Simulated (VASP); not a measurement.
# Hf8Si8HO32 (a cell with a defect) in VASP: single point with PBE

Aim: the single point of Hf8Si8HO32 (a cell with a defect) with PBE.

Everything below comes from runs of VASP 6.6.1. Logs are shortened: lines on timing, memory, paths and dates and some standing lists are left out, and cuts for length are marked.

## (1) The cell of the first run

The cell holds a defect, 49 atoms: a = 8.963 Å, b = 8.963 Å, c = 8.963 Å, α = 95.71°, β = 116.76°, γ = 116.76°.

## (2) Single point, PBE (with an interstitial atom, then relaxed in part)

File INCAR:

```
SYSTEM = Hf8Si8HO32
PREC     = Accurate       ! precision mode
ENCUT    = 520            ! plane-wave cutoff, eV
EDIFF    = 1E-6           ! SCF threshold, eV
ISMEAR   = 0              ! smearing method
SIGMA    = 0.01           ! smearing width, eV
LREAL    = Auto         
LASPH    = .TRUE.         ! aspherical terms in the spheres
NELM     = 80             ! most SCF steps
ALGO     = Normal         ! electronic algorithm
ISIF     = 2              ! what is computed and relaxed
LWAVE    = .FALSE.        ! write WAVECAR
LCHARG   = .FALSE.        ! write CHGCAR
GGA      = PE             ! functional
NBANDS   = 182            ! bands
NELECT   = 306.0
```

File KPOINTS:

```
Automatic mesh
0
Gamma
  2 2 2
  0.5 0.5 0.5
```

File POSCAR:

```
Hf8Si8HO32
1.0
    0.0000000000      6.6454903778     -6.0144475068
   -6.6454903778      0.0000000000      6.0144475068
    6.6454903778      0.0000000000      6.0144475068
Hf Si O H
8 8 32 1
Direct
    0.4991566663      0.3775839413      0.3768740378
   -0.0031109087      0.1218613484      0.6238715884
    0.4991676798      0.8787332738      0.8683275802
    0.0014352988      0.6241341453      0.1261641183
    0.4991676798      0.2454344060      0.7558400996
    0.0014352988      0.0023011535      0.0002711805
    0.4991566663      0.7465727250      0.2472826285
   -0.0031109087      0.5000277429      0.4980175029
    1.0005456126      0.8752121958      0.3747147653
    0.4991494949      0.6259306272      0.6252568533
    0.9977902089      0.3738206875      0.8733445345
    0.4990986048      0.1145863778      0.1430768387
    0.4990986048      1.0095122270      0.4810217661
    0.0005456126      0.7503334168      0.7508308473
    0.4991494949      0.4982188676     -0.0011073584
   -0.0022097911      0.2489695214      0.2494456744
    0.3108140079      0.8033133510      0.3217444155
    0.8143989569      0.5676186252      0.5698681507
    0.3132208997      0.3140254302      0.8189255627
    0.8175305324      0.0679474245      0.0653638403
   -0.0017969431      0.6921551498      0.3760331738
    0.4991403267      0.4456396570      0.6333580252
   -0.0000127748      0.1930281869      0.8768943159
    0.4991594208      0.9274887562      0.1102411334
    0.1839405528      0.2524495669      0.2545984586
    0.6874611317     -0.0081710425      0.5098806222
    0.1808121720      0.7496016322      0.7469873375
    0.6850871596      0.4999750024      0.0048490589
    0.0049194748      0.8789530852      0.1944426199
    0.4992281102      0.6222769997      0.4417482219
    0.9935354406      0.3732611059      0.6887563099
    0.4991718203      0.1218781913      0.9503114338
    0.1808121720      0.0562105398      0.5588248346
    0.6850871596      0.8101121571      0.8052381007
    0.1839405528      0.5564909859      0.0543420942
    0.6874611317      0.3206321743      0.3025805096
    0.9935354406      0.2452743346      0.4297791307
    0.4991718203      1.0022936290      0.6738603865
    0.0049194748      0.7509663896      0.9354768549
    0.4992281102      0.5019511106      0.1824798883
    0.8143989569      0.8717803317      0.3695308062
    0.3132208997      0.6241954695      0.6192953369
    0.8175305324      0.3745831079      0.8771666921
    0.3108140079      0.1325006568      0.1140695924
    0.4991594208      0.1966706647      0.5139182875
   -0.0017969431      0.9310479071      0.7471698831
    0.4991403267      0.6785006696      0.9907823015
   -0.0000127748      0.4319590383      0.2480929093
    0.4986474414      0.0618237207      0.3118237207
```

Potentials or basis: VASP PAW PBE potentials, release 64 (Hf_pv, Si, O, H).

Run with:

```console
> cat potpaw_PBE.64/Hf_pv/POTCAR potpaw_PBE.64/Si/POTCAR potpaw_PBE.64/O/POTCAR potpaw_PBE.64/H/POTCAR > POTCAR
> mpirun -np 1 vasp_std > vasp.out
```

OUTCAR:

```text
SYSTEM = Hf8Si8HO32
   PREC = Accurate
   ENCUT = 520
   EDIFF = 1E-6
   ISMEAR = 0
   LREAL = Auto
   LASPH = .TRUE.
   NELM = 80
   ISIF = 2
   GGA = PE
   NELECT = 306.0

 ion  position               nearest neighbor table
   1  0.499  0.378  0.377-  45 2.13  25 2.13  18 2.13  40 2.16  30 2.21  36 2.30  44 2.30  22 2.32
                            10 2.99  12 2.99   7 3.61   6 3.64   8 3.64   5 3.71
   2  0.997  0.122  0.624-  26 2.10  46 2.13  19 2.15  37 2.15  33 2.25  23 2.28  41 2.28  31 2.29
                             9 3.00  11 3.01   6 3.63   7 3.64   5 3.65   8 3.68
   3  0.499  0.879  0.868-  27 2.16  20 2.16  38 2.16  24 2.17  47 2.19  32 2.23  34 2.28  42 2.28
                            10 2.98  12 3.08   5 3.53   6 3.65   8 3.65   7 3.71
   4  0.001  0.624  0.126-  17 2.10  48 2.13  28 2.15  39 2.15  43 2.25  21 2.28  35 2.29  29 2.29
                            11 3.00   9 3.01   8 3.63   7 3.64   5 3.65   6 3.68
   5  0.499  0.245  0.756-  33 2.16  43 2.16  32 2.16  45 2.17  22 2.19  38 2.23  28 2.28  19 2.28
                            15 2.98  13 3.08   3 3.53   4 3.65   2 3.65   1 3.71
   6  0.001  0.002  0.000-  44 2.10  23 2.13  34 2.15  29 2.15  20 2.25  46 2.28  25 2.29  39 2.29
                            16 3.00  14 3.01   2 3.63   1 3.64   3 3.65   4 3.68
   7  0.499  0.747  0.247-  24 2.13  35 2.13  41 2.13  30 2.16  40 2.21  26 2.30  17 2.30  47 2.32
                            15 2.99  13 2.99   1 3.61   4 3.64   2 3.64   3 3.71
   8  0.997  0.500  0.498-  36 2.10  21 2.13  42 2.15  31 2.15  27 2.25  48 2.28  18 2.28  37 2.29
                            14 3.00  16 3.01   4 3.63   1 3.64   3 3.65   2 3.68
   9  0.001  0.875  0.375-  21 1.63  41 1.63  33 1.63  29 1.64   2 3.00   4 3.01
  10  0.499  0.626  0.625-  22 1.62  42 1.64  34 1.64  30 1.64   3 2.98   1 2.99
  11  0.998  0.374  0.873-  23 1.63  35 1.63  43 1.63  31 1.64   4 3.00   2 3.01
  12  0.499  0.115  0.143-  49 1.63  36 1.67  44 1.67  24 1.67  32 1.74   1 2.99   3 3.08
  13  0.499  0.010  0.481-  49 1.63  26 1.67  17 1.67  45 1.67  38 1.74   7 2.99   5 3.08
  14  0.001  0.750  0.751-  46 1.63  18 1.63  27 1.63  39 1.64   8 3.00   6 3.01
  15  0.499  0.498  0.999-  47 1.62  19 1.64  28 1.64  40 1.64   5 2.98   7 2.99
  16  0.998  0.249  0.249-  48 1.63  25 1.63  20 1.63  37 1.64   6 3.00   8 3.01
  17  0.311  0.803  0.322-  13 1.67   4 2.10   7 2.30
  18  0.814  0.568  0.570-  14 1.63   1 2.13   8 2.28
  19  0.313  0.314  0.819-  15 1.64   2 2.15   5 2.28
  20  0.818  0.068  0.065-  16 1.63   3 2.16   6 2.25
  21  0.998  0.692  0.376-   9 1.63   8 2.13   4 2.28
  22  0.499  0.446  0.633-  10 1.62   5 2.19   1 2.32
[... 24 lines left out ...]
  47  0.499  0.679  0.991-  15 1.62   3 2.19   7 2.32
  48  1.000  0.432  0.248-  16 1.63   4 2.13   8 2.28
  49  0.499  0.062  0.312-  12 1.63  13 1.63

  LATTYP: Found a body centered tetragonal cell.
 ALAT       =     9.3981426209
 C/A-ratio  =     1.2799225867

  Lattice vectors:

 A1 = (   6.6454903778,   0.0000000000,  -6.0144475068)
 A2 = (  -6.6454903778,   0.0000000000,  -6.0144475068)
 A3 = (   0.0000000000,   6.6454903778,   6.0144475068)

Analysis of symmetry for initial positions (statically):
=====================================================================
 Subroutine PRICEL returns:
 Original cell was already a primitive cell.

[... 215 lines left out ...]
     AMIX_MAG =   1.60;   BMIX_MAG =  1.00
  volume/ion in A,a.u.               =      10.84        73.16
  Fermi-wavevector in a.u.,A,eV,Ry     =   1.362141  2.574073 25.244629  1.855428
  Thomas-Fermi vector in A             =   2.488656
   LORBIT       =      0    0 simple, 1 ext, 2 COOP (PROOUT), +10 PAW based schemes
   GGA     = PE    functional components
   LHFCALC =     F    Hartree Fock is set to
   AEXX    =    0.0000 exact exchange contribution
   IVDW    =     0    specifies the selected vdW correction
   LEPSILON=     F    determine dielectric tensor
   LRPA    =     F    only Hartree local field effects (RPA)
 non-spin polarized calculation
 Gauss-broadening in eV      SIGMA  =   0.01
  energy-cutoff  :      520.00
  volume of cell :      531.23
 maximum number of plane-waves:     14292
 NGX is ok and might be reduce to    70
   NGX = 33   NGY = 33   NGZ = 33

 number of electron     306.0000003 magnetization

 Free energy of the ion-electron system (eV)
  ---------------------------------------------------
  ext. energy  EPLUGINS =         0.00000000
  ---------------------------------------------------
  free energy    TOTEN  =      -429.77474116 eV

  energy without entropy =     -429.77474116  energy(sigma->0) =     -429.77474116

 E-fermi :   4.6051     XC(G=0): -10.9960

 val. band max:        4.4695275028   @ k =   0.2500   0.2500   0.2500
 cond. band min:       8.2950674486   @ k =  -0.2500   0.2500   0.2500
 fundamental gap:      3.8255399458
 Fermi energy:         4.6050599134

 k-point     1 :       0.2500    0.2500    0.2500
  band No.  band energies     occupation
      1     -26.4361      2.00000
      2     -26.4155      2.00000
      3     -26.4138      2.00000
      4     -26.4118      2.00000
      5     -26.4103      2.00000
      6     -26.3939      2.00000
[... 493 lines left out ...]
    164       9.3461      0.00000
    165       9.4000      0.00000
 [bands above 165 left out]

------------------------ aborting loop because EDIFF is reached ----------------------------------------

  FORCE on cell =-STRESS in cart. coord.  units (eV):
  Direction    XX          YY          ZZ          XY          YZ          ZX
  --------------------------------------------------------------------------------------
  -------------------------------------------------------------------------------------
  Total        3.3137580      7.2236960     11.1336037      0.0000000      0.0000000     -6.2864525
  in kB        9.9942814     21.7866393     33.5789058      0.0000000      0.0000000    -18.9599163
  external PRESSURE =      21.7866089 kB  Pullay stress =       0.0000000 kB

 VOLUME and BASIS-vectors are now :
 -----------------------------------------------------------------------------
  energy-cutoff  :      520.00
  volume of cell :      531.23
      direct lattice vectors                 reciprocal lattice vectors
     0.000000000  6.645490378 -6.014447507     0.000000000  0.150477985  0.000000000
    -6.645490378  0.000000000  6.014447507    -0.075238992  0.075238992  0.083133156
     6.645490378  0.000000000  6.014447507     0.075238992  0.075238992  0.083133156

 POSITION                                       TOTAL-FORCE (eV/Angst)
 -----------------------------------------------------------------------------------
     -0.00472      3.31714      1.53550        -0.006262      0.000732      0.027497
      3.33610      6.62482     -1.51057         0.028681     -0.011963     -0.002180
     -0.06915      3.31721      7.50539         0.025552     -0.000089      0.029874
     -3.30926      0.00954      4.50400         0.030940      0.010011     -0.003612
      3.39190      3.31721      3.01990        -0.025552     -0.000089     -0.029874
     -0.01349      0.00954      0.00684        -0.030940      0.010011      0.003612
[... 41 lines left out ...]
     -1.22188      6.64541     -1.92423        -0.129887     -0.000681      0.132116
      1.66137      3.31376     -0.75181         0.000000      0.001263     -0.000000
 -----------------------------------------------------------------------------------
    total drift:                                0.000296      0.013913      0.000057

  FREE ENERGIE OF THE ION-ELECTRON SYSTEM (eV)
  ---------------------------------------------------
  free  energy   TOTEN  =      -429.7747411611 eV

  energy  without entropy=     -429.7747411611  energy(sigma->0) =     -429.77474116
```

Wall time 20 min (1 thread of Oxide Virtual Turin-like, shared host); peak memory 0.78 GiB.

Results:

* Free energy: -429.7747 eV
* Largest force: 0.190 eV/Å

Forces on the atoms (eV/Å):
```
Hf  -0.006  0.001  0.027
Hf   0.029 -0.012 -0.002
Hf   0.026  0.000  0.030
Hf   0.031  0.010 -0.004
Hf  -0.026  0.000 -0.030
Hf  -0.031  0.010  0.004
Hf   0.006  0.001 -0.027
Hf  -0.029 -0.012  0.002
Si   0.012 -0.005  0.001
Si   0.002  0.001  0.008
Si   0.009  0.002 -0.001
Si   0.002 -0.001 -0.007
Si  -0.002 -0.001  0.007
Si  -0.012 -0.005 -0.001
Si  -0.002  0.001 -0.008
Si  -0.009  0.002  0.001
O   -0.008 -0.131 -0.119
O   -0.002 -0.136 -0.130
O    0.005 -0.119 -0.133
O   -0.001 -0.124 -0.139
O    0.129  0.002 -0.135
O    0.116  0.000 -0.134
O    0.130 -0.001 -0.132
O    0.095  0.002 -0.137
O   -0.001  0.138 -0.130
O   -0.006  0.130 -0.117
O   -0.001  0.121 -0.137
O    0.003  0.120 -0.134
O   -0.127  0.000 -0.129
O   -0.115 -0.001 -0.147
O   -0.127  0.001 -0.128
O   -0.093  0.000 -0.117
O    0.001  0.121  0.137
O   -0.003  0.120  0.134
O    0.001  0.138  0.130
O    0.006  0.130  0.117
O    0.127  0.001  0.128
O    0.093  0.000  0.117
O    0.127  0.000  0.129
O    0.115 -0.001  0.147
O    0.002 -0.136  0.130
O   -0.005 -0.119  0.133
O    0.001 -0.124  0.139
O    0.008 -0.131  0.119
O   -0.095  0.002  0.137
O   -0.129  0.002  0.135
O   -0.116  0.000  0.134
O   -0.130 -0.001  0.132
H    0.000  0.001  0.000
```

Caveat: the cell carries a net charge on a neutralising background, which shifts energy and pressure; the cell differs from its parent crystal (with an interstitial atom, then relaxed in part); the cell is charged against a uniform background, so pressure and absolute levels hang on convention; spin-orbit coupling is left out, which moves the levels of the heavy elements.
